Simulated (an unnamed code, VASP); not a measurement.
GaP: VASP beside the unnamed code

File INCAR:

```
PREC = Accurate
ENCUT = 520
EDIFF = 1E-6
ISMEAR = -1
SIGMA = 0.02
LREAL = False
LASPH = True
NELM = 80
ALGO = Normal
ISIF = 2
LWAVE = False
LCHARG = False
NBANDS = 36
```

The input KPOINTS:

```
regular mesh
0
Gamma
  8 6 1
```

Contents of POSCAR:

```
GaP
1.0
    3.8120652633      0.0000000000      0.0000000000
    0.0000000000      5.3910743960      0.0000000000
    0.0000000000      0.0000000000     19.8121000000
Ga P
3 3
Direct
    0.2500000000      0.0885920196      0.4210578904
    0.7500000000      0.6676989205      0.5000005468
    0.2500000000      0.0885883568      0.5789414484
    0.7500000000      0.8722986125      0.3932592688
    0.2500000000      0.4105261279      0.4999996247
    0.7500000000      0.8722959627      0.6067412208
```

Input for the unnamed code:

```yaml
crystal:
  lattice:
    - [3.8120652633, 0.0, 0.0]
    - [0.0, 5.391074396, 0.0]
    - [0.0, 0.0, 19.8121]
  atoms:
    - { symbol: Ga, position: [0.25, 0.0885920196, 0.4210578904] }
    - { symbol: P, position: [0.75, 0.8722986125, 0.3932592688] }
    - { symbol: Ga, position: [0.75, 0.6676989205, 0.5000005468] }
    - { symbol: P, position: [0.25, 0.4105261279, 0.4999996247] }
    - { symbol: Ga, position: [0.25, 0.0885883568, 0.5789414484] }
    - { symbol: P, position: [0.75, 0.8722959627, 0.6067412208] }
kpoints:
  mp_grid: { grid: [8, 6, 1] }
scf:
  occupations: { method: fermi_dirac, width: 0.02 }
hamiltonian:
  xc: lda
  pseudopotentials: { kind: paw }
output:
  forces: true
  stress: true
  eigenvalues: true
  core_levels:
    shells: { Ga: ["2p"] }
    counted_from: conduction_bottom
    add_spin: false
```

Alike in both runs: task single point; functional LDA; k mesh 8 × 6 × 1; occupations fermi-dirac, width 0.02 eV; no spin polarisation.

|  | VASP | unnamed code |
| --- | --- | --- |
| version | VASP 6.6.1 | unnamed code |
| potentials or method | VASP PAW LDA potentials, release 64 (Ga_d, P) | PAW with the unnamed code's default frozen-core files, scalar-relativistic |
| plane-wave cutoff (eV) | 520 | 420 |
| valence electrons in the cell | 54 | 54 |

VASP gave:

| Quantity | Value |
| --- | --- |
| rms of the force components (eV/Å) | 0.004 |

Problem. Estimate the unnamed code's values.

Solution. rms of the force components (eV/Å): 0.000.

LDA's correlation is that of Perdew and Zunger in VASP and of Perdew and Wang (1992) in the unnamed code. The unnamed code's warnings: structure snapped to symmetry.

Run times:

|  | VASP | unnamed code |
| --- | --- | --- |
| wall time | not given | 23 s |
| run on | 1 core | 2 threads |
| processor | Intel Xeon Platinum 8488C (Sapphire Rapids) | Intel Xeon 6975P-C (Granite Rapids) |
| launch command | `mpirun -np 1 vasp_std > vasp.out` | `dft run input.yaml --threads 2 --pin off --max-ram 4096MiB --backend cpu --events-out ev --progress --plain --runs-dir out` |

Each run was timed once on a host shared with other jobs, which can slow it. A time includes anything else that the run computed. The unnamed code was a development build. These times show the scale of the cost.
